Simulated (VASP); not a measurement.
# Cu64O (a cell with a defect) in VASP: a series of runs, part 2 of 2

VASP 6.6.1. Earlier steps stand in the parts before.

**3. Single point, PBE**

Contents of INCAR:

```
  PREC = Accurate
  ENCUT = 520
  EDIFF = 1E-6
  ISMEAR = 1
  SIGMA = 0.1
  LREAL = Auto
  LASPH = T
  NELM = 60
  ALGO = Normal
  ISIF = 2
  LWAVE = F
  LCHARG = T
  GGA = PE
  LELF = T
  LVHAR = T
  NBANDS = 393
  LUSENCCL = F
```

Contents of KPOINTS:

```
regular mesh
0
Gamma
  2 2 2
```

Contents of POSCAR:

```
Cu64O
1.0
    0.0000000000      7.2607001300      7.2607001300
    7.2607001300      0.0000000000      7.2607001300
    7.2607001300      7.2607001300      0.0000000000
Cu O
64 1
Direct
    0.0007824314     -0.0006026967      0.0000723071
    0.0013442230      0.0008810445      0.2485585367
    0.0018586362      0.0004247524      0.4984998602
    0.0003202171      0.0000961340      0.7500121066
   -0.0013911193      0.2473427449      0.0008612806
    0.0026644125      0.2507360816      0.2464807068
    0.0018509923      0.2498022873      0.4985550202
   -0.0000454502      0.2482260619      0.7484378783
   -0.0016881981      0.5039232353      0.0011733717
    0.0012460920      0.4997492577      0.2487519754
    0.0003616042      0.4995893557      0.4965178888
   -0.0376600734      0.5224915548      0.7444657407
    0.0006999325      0.7502722744      0.0001239550
   -0.0012412715      0.7505059295      0.2507235483
    0.0004152492      0.7542644514      0.4963197674
   -0.0001762915      0.7539774267      0.7485374554
    0.2510206271     -0.0050181800      0.0047909292
    0.2515533581      0.0005815555      0.2487578977
    0.2526909895     -0.0001182393      0.4979158256
    0.2498681901     -0.0076065667      0.7514636195
    0.2556749303      0.2468595270      0.0010314432
    0.2515350403      0.2495333050      0.2487434363
    0.2512446413      0.2489328808      0.4966293795
    0.2742907660      0.2123651951      0.7442318101
    0.2508822107      0.4995195277      0.0047220653
    0.2501777332      0.4987676719      0.2524355045
    0.2518325323      0.5004354174      0.4977253481
    0.2726996659      0.5191626747      0.7447187466
    0.2497049138      0.7484170125      0.0036600465
    0.2501910928      0.7489719177      0.2524472113
    0.2511630376      0.7535089457      0.4967908653
    0.2498530400      0.7560973324      0.7514225767
    0.5018927837     -0.0009167160      0.0000327792
    0.5015910911     -0.0010669081      0.2509429487
    0.4996969900     -0.0002335863      0.5031027221
    0.5087081044     -0.0079583234      0.7513185922
    0.5019122033      0.2492602597      0.0000571570
    0.5020115739      0.2474183574      0.2506416003
    0.5060782616      0.2490552519      0.4960844596
    0.5066423257      0.2477050378      0.7483439479
    0.4995731727      0.4984818179      0.0036829782
    0.5002678027      0.4988560931      0.2524035516
    0.5057031601      0.4992835312      0.4964179673
    0.5080728351      0.4982991220      0.7512946964
    0.4995375701      0.7484254139      0.0037706419
    0.5019142004      0.7503162784      0.2507019251
    0.4997257751      0.7479862689      0.5029720185
    0.5002078222      0.7491386371      0.7515864727
    0.7506086056     -0.0009831008      0.0017908741
    0.7505995844     -0.0008283636      0.2508773902
    0.7518952583      0.0002677428      0.4975839706
    0.7522500451      0.0000280965      0.7499391109
    0.7508165745      0.2495426016     -0.0000858044
    0.7524900357      0.2497971914      0.2484774839
    0.7527558503      0.2497392080      0.4983452608
    0.7522177479      0.2483420976      0.7499497848
    0.7459237268      0.4997639945      0.0049958681
    0.7522660904      0.4997843782      0.2486807701
    0.7517469255      0.5007993630      0.4977270697
    0.7431714440      0.4984837461      0.7513880070
    0.7506645919      0.7502133957     -0.0000730646
    0.7505427717      0.7498618456      0.2508821419
    0.7510967128      0.7481387336      0.5031421123
    0.7430502436      0.7574618014      0.7513546769
    0.1529835250      0.4031943818      0.7887733135
```

Potentials or basis: VASP PAW PBE potentials, release 64 (Cu, O).

Launch:

```console
cat potpaw_PBE.64/Cu/POTCAR potpaw_PBE.64/O/POTCAR > POTCAR
mpirun -np 1 vasp_std > vasp.out
```

Run time: 22 min. Hardware: 1 × NVIDIA H100 80GB with 1 thread of AMD EPYC 7R13 (Zen 3), shared host; peak memory 2.8 GiB.

It converged, with:

| Quantity | Value |
| --- | --- |
| Free energy | -241.1488 eV |
| Pressure | 3.6 GPa |
| Largest force | 0.704 eV/Å |
| Band gap on the k mesh | zero (bands 355 and 356 overlap by 0.18 eV) |

Forces in eV/Å, atoms in the order of the input:
```
Cu  -0.007 -0.006  0.003
Cu  -0.005 -0.006  0.015
Cu  -0.002 -0.009  0.007
Cu  -0.004 -0.009  0.003
Cu  -0.020 -0.013  0.003
Cu  -0.006 -0.009  0.005
Cu  -0.008 -0.009  0.002
Cu  -0.011 -0.013  0.014
Cu  -0.007 -0.012  0.017
Cu  -0.015 -0.005  0.005
Cu  -0.018 -0.001  0.010
Cu  -0.076 -0.103  0.052
Cu  -0.003 -0.005  0.008
Cu  -0.001 -0.010  0.001
Cu  -0.011 -0.002  0.018
Cu  -0.013 -0.014  0.011
Cu  -0.012 -0.012  0.017
Cu  -0.007 -0.013  0.001
Cu  -0.007 -0.008  0.007
Cu  -0.008 -0.001 -0.005
Cu  -0.016  0.004  0.014
Cu  -0.002 -0.013  0.007
Cu  -0.003 -0.018  0.008
Cu  -0.110 -0.073  0.023
Cu  -0.015 -0.010  0.011
Cu   0.021  0.021  0.005
Cu   0.094  0.095 -0.099
Cu  -0.029 -0.058  0.110
Cu  -0.002  0.001  0.002
Cu  -0.005  0.020 -0.021
Cu  -0.009 -0.018  0.004
Cu   0.008 -0.001  0.010
Cu  -0.009 -0.004  0.007
Cu  -0.002 -0.003  0.003
Cu   0.008 -0.002  0.001
Cu   0.000  0.003  0.004
Cu  -0.006 -0.004  0.010
Cu  -0.012  0.000  0.000
Cu  -0.002 -0.009  0.012
Cu  -0.002 -0.020  0.002
Cu   0.002 -0.001  0.003
Cu   0.019 -0.005 -0.019
Cu  -0.012 -0.009  0.002
Cu  -0.004  0.004  0.000
Cu  -0.003 -0.002 -0.001
Cu   0.001  0.001  0.012
Cu  -0.001 -0.002 -0.008
Cu  -0.004 -0.003  0.005
Cu   0.003  0.003 -0.002
Cu  -0.003 -0.002  0.002
Cu  -0.007 -0.007  0.007
Cu  -0.003 -0.007  0.006
Cu  -0.006 -0.006  0.000
Cu  -0.005 -0.005  0.014
Cu  -0.006 -0.006  0.006
Cu  -0.006 -0.007  0.003
Cu  -0.015 -0.012  0.015
Cu  -0.014 -0.005  0.004
Cu  -0.007 -0.007  0.007
Cu  -0.004  0.001 -0.002
Cu   0.001 -0.006  0.006
Cu  -0.001 -0.002  0.004
Cu  -0.003  0.011  0.003
Cu   0.004  0.000  0.005
O    0.411  0.426 -0.381
```

Stress tensor (GPa, compression positive):
```
 3.58 -0.49  0.42
-0.49  3.60  0.46
 0.42  0.46  3.55
```

Levels at points of the mesh, in eV from the Fermi level:
```csv
k point,band 351,band 352,band 353,band 354,band 355,band 356,band 357,band 358,band 359,band 360
"(0.00, 0.00, 0.00)",-0.26,-0.05,-0.01,-0.01,0.19,0.88,0.89,0.89,0.90,0.90
"(0.50, 0.00, 0.00)",-0.12,-0.10,-0.10,-0.10,-0.02,0.02,0.08,0.08,0.16,0.20
"(0.00, 0.50, 0.00)",-0.12,-0.10,-0.10,-0.10,-0.02,0.02,0.08,0.08,0.16,0.20
"(0.00, 0.00, 0.50)",-0.11,-0.10,-0.08,-0.08,-0.03,0.02,0.10,0.10,0.19,0.20
"(0.50, 0.50, 0.50)",-0.12,-0.10,-0.10,-0.10,-0.02,0.02,0.08,0.08,0.16,0.21
"(0.50, 0.50, 0.00)",-0.39,-0.36,-0.28,-0.18,-0.16,0.02,0.22,0.23,0.25,0.25
"(0.00, 0.50, 0.50)",-0.39,-0.36,-0.28,-0.18,-0.16,0.02,0.22,0.23,0.25,0.25
"(0.50, 0.00, 0.50)",-0.39,-0.36,-0.29,-0.19,-0.17,0.02,0.22,0.23,0.25,0.25
```

Caveat: the k points lie up to 0.37 Å⁻¹ apart. With open d or f shells a metallic result of PBE can be an artefact of self-interaction; +U or a hybrid may open a gap.
